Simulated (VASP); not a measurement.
# SrO (Fm-3m) in VASP: further runs, part 2 of 2

VASP 6.6.1. The steps go on from the part before.

### Step 3. Relaxation of cell and atoms, LDA

This run uses another cell than the first one, of 16.88 Å³/atom.

Contents of INCAR:

```
SYSTEM = SrO
  ALGO = Normal
  EDIFF = 1E-7
  EDIFFG = -0.002
  ENCUT = 600
  GGA_COMPAT = .False.
  IBRION = 2
  ISIF = 3
  ISMEAR = 0
  LASPH = .True.
  LCHARG = .False.
  LREAL = .False.
  LWAVE = .False.
  NELM = 120
  NELMIN = 4
  NSW = 100
  PREC = Accurate
  SIGMA = 0.02
```

Contents of KPOINTS:

```
k-points
0
Gamma
  8 8 8
  0 0 0
```

Contents of POSCAR:

```
SrO
1.0
    0.0000000000      2.5650000000      2.5650000000
    2.5650000000      0.0000000000      2.5650000000
    2.5650000000      2.5650000000      0.0000000000
Sr O
1 1
Direct
    0.0000000000      0.0000000000      0.0000000000
    0.5000000000      0.5000000000      0.5000000000
```

Potentials or basis: VASP PAW LDA potentials, release 64 (Sr_sv, O).

Started as:

```sh
$ cat potpaw_LDA.64/Sr_sv/POTCAR potpaw_LDA.64/O/POTCAR > POTCAR
$ mpirun -np 1 vasp_std > vasp.out
```

OUTCAR:

```text
SYSTEM = SrO
   EDIFF = 1E-7
   EDIFFG = -0.002
   ENCUT = 600
   IBRION = 2
   ISIF = 3
   ISMEAR = 0
   LASPH = .True.
   LREAL = .False.
   NELM = 120
   NELMIN = 4
   NSW = 100
   PREC = Accurate

 ion  position               nearest neighbor table
   1  0.000  0.000  0.000-   2 2.56   2 2.56   2 2.56   2 2.56   2 2.56   2 2.56
   2  0.500  0.500  0.500-   1 2.56   1 2.56   1 2.56   1 2.56   1 2.56   1 2.56

  LATTYP: Found a face centered cubic cell.
 ALAT       =     5.1300000000

  Lattice vectors:

 A1 = (   0.0000000000,   2.5650000000,   2.5650000000)
 A2 = (   2.5650000000,   0.0000000000,   2.5650000000)
 A3 = (   2.5650000000,   2.5650000000,   0.0000000000)

Analysis of symmetry for initial positions (statically):
=====================================================================
 Subroutine PRICEL returns:
 Original cell was already a primitive cell.

 Routine SETGRP: Setting up the symmetry group for a
 face centered cubic supercell.

 Subroutine GETGRP returns: Found 48 space group operations
 (whereof 48 operations were pure point group operations)
 out of a pool of 48 trial point group operations.

The static configuration has the point symmetry O_h .

Analysis of symmetry for dynamics (positions and initial velocities):
=====================================================================
 Subroutine PRICEL returns:
 Original cell was already a primitive cell.

 Routine SETGRP: Setting up the symmetry group for a
 face centered cubic supercell.

 Subroutine GETGRP returns: Found 48 space group operations
 (whereof 48 operations were pure point group operations)
 out of a pool of 48 trial point group operations.

The dynamic configuration has the point symmetry O_h .

 Subroutine INISYM returns: Found 48 space group operations
 (whereof 48 operations are pure point group operations),
 and found     1 'primitive' translations

----------------------------------------------------------------------------------------
[... 136 lines left out ...]

 Free energy of the ion-electron system (eV)
  ---------------------------------------------------
  ext. energy  EPLUGINS =         0.00000000
  ---------------------------------------------------
  free energy    TOTEN  =       -13.38037784 eV

  energy without entropy =      -13.38037784  energy(sigma->0) =      -13.38037784

------------------------ aborting loop because EDIFF is reached ----------------------------------------

  FORCE on cell =-STRESS in cart. coord.  units (eV):
  Direction    XX          YY          ZZ          XY          YZ          ZX
  --------------------------------------------------------------------------------------
  -------------------------------------------------------------------------------------
  Total       -0.6501679     -0.6501679     -0.6501679      0.0000000      0.0000000      0.0000000
  in kB      -30.8634184    -30.8634184    -30.8634184      0.0000000      0.0000000      0.0000000
  external PRESSURE =     -30.8634184 kB  Pullay stress =       0.0000000 kB
[... 59 lines left out ...]
--------------------------------------- Ionic step        3  -------------------------------------------

 number of electron      15.9999998 magnetization

 Free energy of the ion-electron system (eV)
  ---------------------------------------------------
  ext. energy  EPLUGINS =         0.00000000
  ---------------------------------------------------
  free energy    TOTEN  =       -13.39093571 eV

  energy without entropy =      -13.39093571  energy(sigma->0) =      -13.39093571

 E-fermi :   1.6930     XC(G=0): -10.7116

 val. band max:        1.5358200446   @ k =   0.0000   0.0000   0.0000
 cond. band min:       4.6036953596   @ k =   0.5000   0.5000   0.0000
 fundamental gap:      3.0678753151
 Fermi energy:         1.6929670530

 k-point     1 :       0.0000    0.0000    0.0000
  band No.  band energies     occupation
      1     -30.4205      2.00000
      2     -13.2735      2.00000
      3     -12.1015      2.00000
      4     -12.1015      2.00000
      5     -12.1015      2.00000
      6       1.5358      2.00000
      7       1.5358      2.00000
      8       1.5358      2.00000
      9       5.6194      0.00000
     10       7.7215      0.00000
     11       7.7215      0.00000
     12       7.7215      0.00000
[... 331 lines left out ...]
 k-point    24 :      -0.3750    0.2500    0.1250
  band No.  band energies     occupation
      1     -30.2221      2.00000
      2     -14.6284      2.00000
      3     -12.5635      2.00000
      4     -12.3727      2.00000
      5     -11.1892      2.00000
      6      -0.1347      2.00000
      7       0.6212      2.00000
      8       0.7211      2.00000
      9       7.9274      0.00000
     10       8.2934      0.00000
     11      11.1356      0.00000
     12      11.2425      0.00000

 [... further k-points ...]

------------------------ aborting loop because EDIFF is reached ----------------------------------------

  FORCE on cell =-STRESS in cart. coord.  units (eV):
  Direction    XX          YY          ZZ          XY          YZ          ZX
  --------------------------------------------------------------------------------------
  -------------------------------------------------------------------------------------
  Total        0.0000872      0.0000872      0.0000872      0.0000000     -0.0000000      0.0000000
  in kB        0.0042740      0.0042740      0.0042740      0.0000000     -0.0000000      0.0000000
  external PRESSURE =       0.0042740 kB  Pullay stress =       0.0000000 kB
[... 17 lines left out ...]
  FREE ENERGIE OF THE ION-ELECTRON SYSTEM (eV)
  ---------------------------------------------------
  free  energy   TOTEN  =       -13.3909357100 eV

  energy  without entropy=      -13.3909357100  energy(sigma->0) =      -13.39093571

 reached required accuracy - stopping structural energy minimisation
```

CONTCAR:

```text
SrO
   1.00000000000000
     0.0000000000000000    2.5377991017963444    2.5377991017963444
     2.5377991017963444    0.0000000000000000    2.5377991017963444
     2.5377991017963444    2.5377991017963444    0.0000000000000000
  Sr              O
     1     1
Direct
     0.0000000000000000    0.0000000000000000    0.0000000000000000
     0.5000000000000000    0.5000000000000000    0.5000000000000000

  0.00000000E+00  0.00000000E+00  0.00000000E+00
  0.00000000E+00  0.00000000E+00  0.00000000E+00
```

Wall time 29 s (1 thread of Intel Xeon 8481C, shared host); peak memory 0.16 GiB.

Results:

```
Free energy                           : -13.3909 eV
Relaxed volume                        : 16.34 Å³/atom
Relaxed cell                          : a = 3.589 Å, b = 3.589 Å, c = 3.589 Å, α = 60.00°, β = 60.00°, γ = 60.00°
Space group after relaxing (to 0.1 Å) : Fm-3m (No. 225)
Energy gained by relaxing             : 5.3 meV/atom
Ionic steps                           : 3
Pressure after relaxing               : 0.0 GPa
Band gap on the k mesh                : 3.07 eV (least direct gap 3.12 eV)
```

The path:
| step | energy change (eV) | largest force (eV/Å) | pressure (GPa) | volume (Å³) |
| --- | --- | --- | --- | --- |
| 1 | 0.0000 | 0.0000 | -3.09 | 33.75 |
| 2 | -0.0080 | 0.0000 | 1.67 | 32.19 |
| 3 | -0.0106 | 0.0000 | 0.00 | 32.69 |

Final structure:
```xyz
2
Lattice="0.0000 2.5378 2.5378 2.5378 0.0000 2.5378 2.5378 2.5378 0.0000" Properties=species:S:1:pos:R:3 pbc="T T T"
Sr    0.0000    0.0000    0.0000
O     2.5378    2.5378    2.5378
```

A k mesh can miss the band edges.
